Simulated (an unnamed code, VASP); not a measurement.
# In2O3: VASP beside the unnamed code

```
In O
1.0
     2.73089    1.57668    4.40746
    -2.73089    1.57668    4.40746
     0.00000   -3.15336    4.40746
In O
4 6
Direct
  0.35768 0.35768 0.35768
  0.14232 0.14232 0.14232
  0.64232 0.64232 0.64232
  0.85768 0.85768 0.85768
  0.54553 0.95447 0.25000
  0.25000 0.54553 0.95447
  0.95447 0.25000 0.54553
  0.45447 0.04553 0.75000
  0.75000 0.45447 0.04553
  0.04553 0.75000 0.45447
```

Change from the starting cell: strain +0.000 along x and y, -0.080 along z, atoms carried along.

Alike in both runs: task single point; functional LDA; k mesh 6 × 6 × 6; occupations gaussian, width 0.05 eV; no spin polarisation.

|  | VASP | unnamed code |
| --- | --- | --- |
| version | VASP 6.6.1 | unnamed code |
| potentials or method | VASP PAW LDA potentials, release 64 (In_d, O) | scalar-relativistic, plane waves, PAW |
| plane-wave cutoff (eV) | 520 | 420 |
| valence electrons in the cell | 88 | 88 |

|  | VASP | unnamed code | unnamed code less VASP |
| --- | --- | --- | --- |
| gap on the k mesh at the Fermi level (eV) | 1.68 | 1.66 | -0.022 |
| least direct gap on the mesh (eV) | 1.81 | 1.78 | -0.023 |
| pressure (GPa) | 18.1 | 17.0 | -1.05 |
| traceless stress, the component that is largest in VASP (GPa) | 9.11 | 9.22 | +0.113 |
| rms of the force components (eV/Å) | 0.515 | 0.504 | -0.0112 |

LDA's correlation is that of Perdew and Zunger in VASP and of Perdew and Wang (1992) in the unnamed code. Atom by atom the forces differ by 0.011 eV/Å (rms over components).

Cost of the runs:

|  | VASP | unnamed code |
| --- | --- | --- |
| wall time | not given | 5 s |
| run on | 1 core | 2 threads |
| processor | Intel Xeon Platinum 8488C (Sapphire Rapids) | Arm Neoverse V2 |
| launch command | `mpirun -np 1 vasp_std > vasp.out` | `dft run input.yaml --threads 2 --pin off --max-ram 5120MiB --backend cpu --events-out ev --progress --plain --runs-dir out` |

Each run was timed once on a host shared with other jobs, which can slow it. A run may also have computed things that aren't shown. The unnamed code was a development build.
